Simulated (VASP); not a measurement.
**MgO: G0W0 quasiparticle levels with PBE**

The system is MgO.

```
Mg O
1.0
     0.00000    2.10217    2.10217
     2.10217    0.00000    2.10217
     2.10217    2.10217    0.00000
Mg O
1 1
Direct
  0.00000 0.00000 0.00000
  0.50000 0.50000 0.50000
```

```yaml
Program: VASP 6.6.1
Task: G0W0 quasiparticle levels
Functional: PBE
Potentials_or_basis: VASP PAW PBE potentials, release 64 (Mg_GW, O_GW)
Cutoff: 500 eV
k_mesh: 8 × 8 × 8
Occupations: gaussian, width 0.01 eV
Spin: no spin polarisation
Dipole_correction: no
GW_scheme: G0W0
GW_iterations: 1
Cutoff_of_the_response_function: 150
Frequency_points: 96
Empty_bands: 30
Further_INCAR_settings: ALGO = EVGW0; EDIFF = 1e-08; NBANDS = 34
```

| Item | Value |
| --- | --- |
| Quasiparticle gap | 7.23 eV |
| Least direct quasiparticle gap | 7.23 eV |
| Band gap of the starting levels on the mesh | 4.78 eV |
| Least direct gap of the starting levels on the mesh | 4.78 eV |

Wall time 4.2 min on 1 thread of Intel(R) Xeon(R) Platinum 8488C (Sapphire Rapids), on a shared host, peak memory 0.43 GiB.

Caveat: bands, screening cutoff and mesh are small and nothing is extrapolated, so the quasiparticle values aren't converged.
